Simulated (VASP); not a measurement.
# Sb in VASP: further runs

Runs on Sb. Level: LDA. Tasks: single point.

All numbers are computed with VASP 6.6.1; they aren't measurements. Logs are shortened: lines on timing, memory, paths and dates and some standing lists are left out, and cuts for length are marked.

### 1 The cell of the first run

The structure is tetragonal, space group I4/mmm (No. 139). Conventional cell: a = 3.320 Å, b = 3.320 Å, c = 4.837 Å, α = 90.00°, β = 90.00°, γ = 90.00°. Sb (site symmetry 4/mmm) has 12 Sb at 3.32 to 3.37 Å within 4.4 Å.

### 2 Single point, LDA

INCAR

```
SYSTEM = Sb
PREC = Accurate
ENCUT = 500
EDIFF = 1E-6
ISMEAR = -1
SIGMA = 0.02
LREAL = .False.
LASPH = .True.
NELM = 120
ALGO = Normal
ISIF = 2
LWAVE = .False.
LCHARG = .False.
GGA = CA
NBANDS = 8
GGA_COMPAT = .False.
```

KPOINTS

```
regular mesh
0
Gamma
  15 15 15
  0 0 0
```

POSCAR

```
Sb
1.0
    0.0000000000      2.3478799566      2.4186673720
    2.3478799566      0.0000000000      2.4186673720
    2.3478799566      2.3478799566      0.0000000000
Sb
1
Direct
    0.0000000000      0.0000000000      0.0000000000
```

Potentials or basis: VASP PAW LDA potentials, release 64 (Sb).

Started as:

```bash
> cat potpaw_LDA.64/Sb/POTCAR > POTCAR
> mpirun -np 1 vasp_std > vasp.out
```

OUTCAR:

```text
SYSTEM = Sb
   PREC = Accurate
   ENCUT = 500
   EDIFF = 1E-6
   ISMEAR = -1
   LREAL = .False.
   LASPH = .True.
   NELM = 120
   ISIF = 2
   GGA = CA

 ion  position               nearest neighbor table
   1  0.000  0.000  0.000-

  LATTYP: Found a body centered tetragonal cell.
 ALAT       =     3.3204036774
 C/A-ratio  =     1.4568513994

  Lattice vectors:

 A1 = (  -2.3478799566,   0.0000000000,   2.4186673720)
 A2 = (   2.3478799566,   0.0000000000,   2.4186673720)
 A3 = (   0.0000000000,   2.3478799566,  -2.4186673720)

Analysis of symmetry for initial positions (statically):
=====================================================================
 Subroutine PRICEL returns:
 Original cell was already a primitive cell.

 Routine SETGRP: Setting up the symmetry group for a
 body centered tetragonal supercell.

 Subroutine GETGRP returns: Found 16 space group operations
 (whereof 16 operations were pure point group operations)
 out of a pool of 16 trial point group operations.

The static configuration has the point symmetry D_4h.

Analysis of symmetry for dynamics (positions and initial velocities):
=====================================================================
 Subroutine PRICEL returns:
 Original cell was already a primitive cell.

 Routine SETGRP: Setting up the symmetry group for a
 body centered tetragonal supercell.

 Subroutine GETGRP returns: Found 16 space group operations
 (whereof 16 operations were pure point group operations)
 out of a pool of 16 trial point group operations.

The dynamic configuration has the point symmetry D_4h.

 Subroutine INISYM returns: Found 16 space group operations
 (whereof 16 operations are pure point group operations),
 and found     1 'primitive' translations

----------------------------------------------------------------------------------------

                                     Primitive cell

  volume of cell :      26.6660

  direct lattice vectors                    reciprocal lattice vectors
     0.000000000  2.347879957  2.418667372    -0.212958077  0.212958077  0.206725408
     2.347879957  0.000000000  2.418667372     0.212958077 -0.212958077  0.206725408
     2.347879957  2.347879957  0.000000000     0.212958077  0.212958077 -0.206725408

  length of vectors
     3.370829593  3.370829593  3.320403677     0.365291225  0.365291225  0.365291225

  position of ions in fractional coordinates (direct lattice)
     0.000000000  0.000000000  0.000000000

  ion indices of the primitive-cell ions
   primitive index   ion index
                 1           1

----------------------------------------------------------------------------------------

 KPOINTS: regular mesh

Automatic generation of k-mesh.
 Grid dimensions read from file:
 generate k-points for:   15   15   15

 Generating k-lattice:

  Cartesian coordinates                     Fractional coordinates (reciprocal lattice)
    -0.014197205  0.014197205  0.013781694     0.066666667  0.000000000  0.000000000
     0.014197205 -0.014197205  0.013781694     0.000000000  0.066666667  0.000000000
     0.014197205  0.014197205 -0.013781694    -0.000000000 -0.000000000  0.066666667

  Length of vectors
     0.024352748  0.024352748  0.024352748

  Shift w.r.t. Gamma in fractional coordinates (k-lattice)
     0.000000000  0.000000000  0.000000000

 Subroutine IBZKPT returns following result:
 ===========================================

 Found    288 irreducible k-points:

 Following reciprocal coordinates:
            Coordinates               Weight
  0.000000  0.000000  0.000000      1.000000
  0.066667  0.000000  0.000000      8.000000
  0.133333  0.000000  0.000000      8.000000
  0.200000  0.000000  0.000000      8.000000
  0.266667  0.000000  0.000000      8.000000
  0.333333  0.000000  0.000000      8.000000
[... 16 lines left out ...]
  0.133333  0.133333  0.000000      2.000000
  0.200000  0.133333  0.000000      8.000000
 [... further k-points ...]
   k-points           NKPTS =    288   k-points in BZ     NKDIM =    288   number of bands    NBANDS=      8
   number of dos      NEDOS =    301   number of ions     NIONS =      1
   total plane-waves  NPLWV =  18816
   dimension x,y,z NGX =    28 NGY =   28 NGZ =   24
   dimension x,y,z NGXF=    56 NGYF=   56 NGZF=   48
   ions per type =               1
   NGX,Y,Z   is equivalent  to a cutoff of  13.81, 13.81, 12.02 a.u.
   NGXF,Y,Z  is equivalent  to a cutoff of  27.62, 27.62, 24.03 a.u.
 SYSTEM =  Sb
   PREC   = accura    normal or accurate (medium, high low for compatibility)
   ISTART =      0    job   : 0-new  1-cont  2-samecut
   ICHARG =      2    charge: 1-file 2-atom 10-const
   ISPIN  =      1    spin polarized calculation?
   LNONCOLLINEAR =      F non collinear calculations
   LSORBIT =      F    spin-orbit coupling
   LASPH  =      T    aspherical Exc in radial PAW
   ENCUT  =  500.0 eV  36.75 Ry    6.06 a.u.   6.15  6.15  6.05*2*pi/ulx,y,z
   NELM   =    120;   NELMIN=  2; NELMDL= -5     # of ELM steps
   EDIFF  = 0.1E-05   stopping-criterion for ELM
   LREAL  =      F    real-space projection
   EDIFFG = 0.1E-04   stopping-criterion for IOM
   NSW    =      0    number of steps for IOM
   IBRION =     -1    ionic relax: 0-MD 1-quasi-New 2-CG
   NFREE  =      0    steps in history (QN), initial steepest desc. (CG)
   ISIF   =      2    stress and relaxation
   ISYM   =      2    0-nonsym 1-usesym 2-fastsym
   POTIM  = 0.5000    time-step for ionic-motion
   TEBEG  =    0.0;   TEEND  =   0.0 temperature during run
   PSTRESS=    0.0 pullay stress
   NELECT =       5.0000    total number of electrons
   NUPDOWN=      -1.0000    fix difference up-down
   EMIN   =  10.00;   EMAX   =-10.00  energy-range for DOS
   EFERMI =   0.00;   METHOD = LEGACY
   ISMEAR =    -1;   SIGMA  =   0.02  broadening in eV -4-tet -1-fermi 0-gaus
   EFERMI_NEDOS =   21; number of points for ismear=-14 and -15
   IALGO  =     38    algorithm
   IMIX   =      4    mixing-type and parameters
     AMIX     =   0.40;   BMIX     =  1.00
     AMIX_MAG =   1.60;   BMIX_MAG =  1.00
  volume/ion in A,a.u.               =      26.67       179.95
  Fermi-wavevector in a.u.,A,eV,Ry     =   0.937013  1.770697 11.945820  0.877993
  Thomas-Fermi vector in A             =   2.064081
   LORBIT       =      0    0 simple, 1 ext, 2 COOP (PROOUT), +10 PAW based schemes
   GGA     = CA    functional components
   LHFCALC =     F    Hartree Fock is set to
   AEXX    =    0.0000 exact exchange contribution
   IVDW    =     0    specifies the selected vdW correction
   LEPSILON=     F    determine dielectric tensor
   LRPA    =     F    only Hartree local field effects (RPA)
 non-spin polarized calculation
  energy-cutoff  :      500.00
  volume of cell :       26.67
 maximum number of plane-waves:       690
 NGX is ok and might be reduce to    28

 number of electron       5.0000000 magnetization

 Free energy of the ion-electron system (eV)
  ---------------------------------------------------
  ext. energy  EPLUGINS =         0.00000000
  ---------------------------------------------------
  free energy    TOTEN  =        -4.53038499 eV

  energy without entropy =       -4.52943412  energy(sigma->0) =       -4.52990956

 E-fermi :   8.5725     XC(G=0): -10.4148

 val. band max:        8.5711363790   @ k =  -0.1333   0.4000   0.3333
 cond. band min:       8.5733342562   @ k =  -0.4667   0.4667   0.0667
 fundamental gap:      0.0021978772
 Fermi energy:         8.5724920511

 k-point     1 :       0.0000    0.0000    0.0000
  band No.  band energies     occupation
      1      -4.4824      2.00000
      2      13.8312      0.00000
      3      13.8312      0.00000
      4      13.8331      0.00000
      5      18.2093      0.00000
      6      18.4007      0.00000
      7      18.4007      0.00000
      8      18.8780      0.00000

 k-point     2 :       0.0667    0.0000    0.0000
  band No.  band energies     occupation
      1      -4.3938      2.00000
      2      12.9877      0.00000
      3      13.6970      0.00000
      4      13.7304      0.00000
      5      17.7034      0.00000
      6      18.4609      0.00000
      7      18.5808      0.00000
      8      20.0525      0.00000

 k-point     3 :       0.1333    0.0000    0.0000
  band No.  band energies     occupation
      1      -4.1290      2.00000
      2      11.1954      0.00000
      3      13.3632      0.00000
      4      13.4793      0.00000
      5      17.2391      0.00000
      6      18.8495      0.00000
      7      19.0138      0.00000
      8      20.6202      0.00000

 k-point     4 :       0.2000    0.0000    0.0000
  band No.  band energies     occupation
      1      -3.6911      2.00000
      2       9.1942      0.00000
      3      12.9579      0.00000
      4      13.1724      0.00000
      5      16.9231      0.00000
      6      18.8101      0.00000
      7      19.2525      0.00000
      8      20.6417      0.00000

 k-point     5 :       0.2667    0.0000    0.0000
  band No.  band energies     occupation
      1      -3.0882      2.00000
      2       7.2404      2.00000
      3      12.5703      0.00000
      4      12.8806      0.00000
      5      16.7214      0.00000
      6      18.3208      0.00000
      7      18.8687      0.00000
      8      20.0741      0.00000
[... 177 lines left out ...]
 k-point    22 :      -0.0667    0.0667    0.0000
  band No.  band energies     occupation
      1      -4.2418      2.00000
      2      12.1549      0.00000
      3      12.8427      0.00000
      4      13.8831      0.00000
      5      17.4756      0.00000
      6      18.5641      0.00000
      7      18.9218      0.00000
      8      21.0679      0.00000

 k-point    23 :       0.1333    0.1333    0.0000
  band No.  band energies     occupation
      1      -4.0296      2.00000
      2      12.1236      0.00000
      3      12.4650      0.00000
      4      12.4650      0.00000
      5      16.1172      0.00000
      6      18.0982      0.00000
      7      20.1311      0.00000
      8      20.1311      0.00000

 k-point    24 :       0.2000    0.1333    0.0000
  band No.  band energies     occupation
      1      -3.7167      2.00000
      2      10.6024      0.00000
      3      12.0041      0.00000
      4      12.2545      0.00000
      5      16.0052      0.00000
      6      17.3289      0.00000
      7      20.2652      0.00000
      8      20.7497      0.00000

 [... further k-points ...]
[... 5 lines left out ...]
  --------------------------------------------------------------------------------------
  -------------------------------------------------------------------------------------
  Total       -0.3934547     -0.3934547     -0.3359266      0.0000000      0.0000000      0.0000000
  in kB      -23.6399973    -23.6399973    -20.1835298      0.0000000      0.0000000      0.0000000
  external PRESSURE =     -22.4878414 kB  Pullay stress =       0.0000000 kB

 VOLUME and BASIS-vectors are now :
 -----------------------------------------------------------------------------
  energy-cutoff  :      500.00
  volume of cell :       26.67
      direct lattice vectors                 reciprocal lattice vectors
     0.000000000  2.347879957  2.418667372    -0.212958077  0.212958077  0.206725408
     2.347879957  0.000000000  2.418667372     0.212958077 -0.212958077  0.206725408
     2.347879957  2.347879957  0.000000000     0.212958077  0.212958077 -0.206725408

 POSITION                                       TOTAL-FORCE (eV/Angst)
 -----------------------------------------------------------------------------------
      0.00000      0.00000      0.00000         0.000000      0.000000      0.000000
 -----------------------------------------------------------------------------------
    total drift:                                0.000000      0.000000      0.000000

  FREE ENERGIE OF THE ION-ELECTRON SYSTEM (eV)
  ---------------------------------------------------
  free  energy   TOTEN  =        -4.5303849928 eV

  energy  without entropy=       -4.5294341181  energy(sigma->0) =       -4.52990956
```

It used 34 s of CPU time on 1 thread of Intel Xeon 8481C, on a shared host.

What came out:

| Property | Result |
| --- | --- |
| Free energy | -4.5304 eV |
| Pressure | -2.2 GPa |
| Band gap on the k mesh | zero (an odd number of electrons rules out a gap without spin polarisation) |

Stress tensor (GPa, compression positive):
```
-2.36  0.00  0.00
 0.00 -2.36  0.00
 0.00  0.00 -2.02
```

Caveat: spin-orbit coupling is left out, which moves the levels of the heavy elements; an odd number of electrons without spin polarisation forces a metal; a magnetic or distorted state may lie lower.

### 3 Single point, LDA

This run uses another cell than the first one, of 27.47 Å³/atom.

INCAR

```
SYSTEM = Sb
PREC     = Accurate       ! precision mode
ENCUT    = 500            ! plane-wave cutoff, eV
EDIFF    = 1E-6           ! SCF threshold, eV
ISMEAR   = -1             ! smearing method
SIGMA    = 0.02           ! smearing width, eV
LREAL    = .FALSE.        ! projectors in reciprocal space
LASPH    = .TRUE.         ! aspherical terms in the spheres
NELM     = 120            ! most SCF steps
ALGO     = Normal         ! electronic algorithm
ISIF     = 2              ! what is computed and relaxed
LWAVE    = .FALSE.        ! write WAVECAR
LCHARG   = .FALSE.        ! write CHGCAR
NBANDS   = 8              ! bands
GGA_COMPAT= .FALSE.
```

KPOINTS

```
regular mesh
0
G
  15 15 15
  0 0 0
```

POSCAR

```
Sb
1.0
    0.0000000000      2.3947216973      2.3947216973
    2.3947216973      0.0000000000      2.3947216973
    2.3947216973      2.3947216973      0.0000000000
Sb
1
Direct
    0.0000000000      0.0000000000      0.0000000000
```

Potentials or basis: VASP PAW LDA potentials, release 64 (Sb).

Started as:

```bash
> cat potpaw_LDA.64/Sb/POTCAR > POTCAR
> mpirun -np 1 vasp_std > vasp.out
```

Run time: 28 s. Hardware: 1 thread of Intel Xeon 8481C, shared host; peak memory 0.16 GiB.

It converged, with:

- Free energy: -4.5142 eV
- Pressure: -3.9 GPa
- Band gap on the k mesh: zero (an odd number of electrons rules out a gap without spin polarisation)

Levels at points of the mesh, in eV from the Fermi level:
```csv
k point,band 1,band 2,band 3,band 4,band 5
"(0.00, 0.00, 0.00)",-12.80,5.07,5.07,5.07,9.70
```

Caveat: the cell stands under tension; spin-orbit coupling is left out, which moves the levels of the heavy elements; an odd number of electrons without spin polarisation forces a metal; a magnetic or distorted state may lie lower.

The gap in the log of VASP goes by the Fermi energy; the results here count the filled bands.